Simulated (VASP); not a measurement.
Set up this calculation in VASP 6.6.1, as the native input.

- Task: single point
- Functional: PBE
- Potentials or basis: VASP PAW PBE potentials, release 64 (Al, Ni)
- Cutoff: 520 eV
- k mesh: 6 × 6 × 4
- Occupations: gaussian, width 0.2 eV
- Spin: no spin polarisation
- Dipole correction: no
- Further INCAR settings: ALGO = Fast; EDIFF = 1e-06; NBANDS = 43

The structure of AlNi3 lies in POSCAR:

```
AlNi3
1.0
    3.9632796078     -2.2882005485     -0.8464838390
    0.0000000000      4.5764010969     -0.8464838390
    0.0000000000      0.0000000000      5.0789030339
Al Ni
2 6
Direct
    0.0000000000      0.0000000000      0.2500000000
    0.0000000000      0.0000000000      0.7500000000
    0.5000000000      0.5000000000      0.2500000000
    0.5000000000      0.5000000000      0.7500000000
    0.0000000000      0.5000000000      0.5000000000
    1.0000000000      0.5000000000      1.0000000000
    0.5000000000      0.0000000000      0.0000000000
    0.5000000000      0.0000000000      0.5000000000
```

These files were run (other wordings do the same):

INCAR

```
ALGO = Fast ; EDIFF = 1E-6
ENCUT = 520 ; GGA = PE
ISIF = 2 ; ISMEAR = 0
LASPH = True ; LCHARG = True
LELF = True ; LREAL = False
LVHAR = True ; LWAVE = False
NBANDS = 43 ; NELM = 60
PREC = Accurate ; SIGMA = 0.2
```

KPOINTS

```
k-points
0
Gamma
  6 6 4
```

Potentials or basis: VASP PAW PBE potentials, release 64 (Al, Ni).

Command:

```bash
$ cat potpaw_PBE.64/Al/POTCAR potpaw_PBE.64/Ni/POTCAR > POTCAR
$ mpirun -np 1 vasp_std > vasp.out
```

It gave:

| Quantity | Value |
| --- | --- |
| Pressure | 0.1 GPa |
| Band gap on the k mesh | zero (bands 33 and 34 overlap by 1.05 eV) |

Wall time 2.6 min on 1 thread of Intel(R) Xeon(R) Platinum 8488C (Sapphire Rapids), on a shared host, peak memory 0.3 GiB.
